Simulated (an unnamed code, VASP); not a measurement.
## One calculation of Zn, two programs

File INCAR:

```
SYSTEM = Zn
  PREC = Accurate
  ENCUT = 520
  EDIFF = 1E-6
  ISMEAR = -1
  SIGMA = 0.1
  LREAL = .FALSE.
  LASPH = .TRUE.
  NELM = 100
  ALGO = Normal
  ISIF = 2
  LWAVE = .FALSE.
  LCHARG = .FALSE.
  NBANDS = 25
```

Contents of KPOINTS:

```
Automatic mesh
0
G
  10 10 14
  0 0 0
```

Contents of POSCAR:

```
Zn
1.0
    4.1096195289      0.0000000000      0.0000000000
   -2.0548097644      3.5590349119      0.0000000000
    0.0000000000      0.0000000000      2.5032311014
Zn
3
Direct
    1.0000000000      1.0000000000      0.0000000000
    0.3333333333      0.6666666667      0.5000000000
    0.6666666667      0.3333333333      0.5000000000
```

Input for the unnamed code:

```yaml
crystal:
  lattice:
    - [4.1096195289, 0.0, 0.0]
    - [-2.0548097644, 3.5590349119, 0.0]
    - [0.0, 0.0, 2.5032311014]
  atoms:
    - { symbol: Zn, position: [1.0, 1.0, 0.0] }
    - { symbol: Zn, position: [0.3333333333, 0.6666666667, 0.5] }
    - { symbol: Zn, position: [0.6666666667, 0.3333333333, 0.5] }
hamiltonian:
  xc: lda
  pseudopotentials:
    kind: paw
    paw:
      Zn: "pseudopotentials/Zn.paw"
basis:
  ecutwfc: 420
  fft_grid_basis: typed
kpoints:
  mp_grid: { grid: [10, 10, 14], shift: [0, 0, 0] }
magnetization:
  spin_polarized: false
scf:
  occupations: { method: fermi_dirac, width: 0.1 }
  lower_state_search: "off"
output:
  stress: true
```

Alike in both runs: task single point; functional LDA; k mesh 10 × 10 × 14; occupations fermi-dirac, width 0.1 eV; no spin polarisation.

```csv
,VASP,unnamed code
version,VASP 6.6.1,unnamed code
potentials or method,"VASP PAW LDA potentials, release 64 (Zn), cutoff 520 eV","plane waves (420 eV) with PAW, scalar-relativistic"
valence electrons in the cell,36,36
```

```tsv
	VASP	unnamed code	unnamed code less VASP
pressure (GPa)	17.6	16.6	-1.02
traceless stress, the component that is largest in VASP (GPa)	0.69	0.73	+0.044
```

LDA's correlation is that of Perdew and Zunger in VASP and of Perdew and Wang (1992) in the unnamed code.
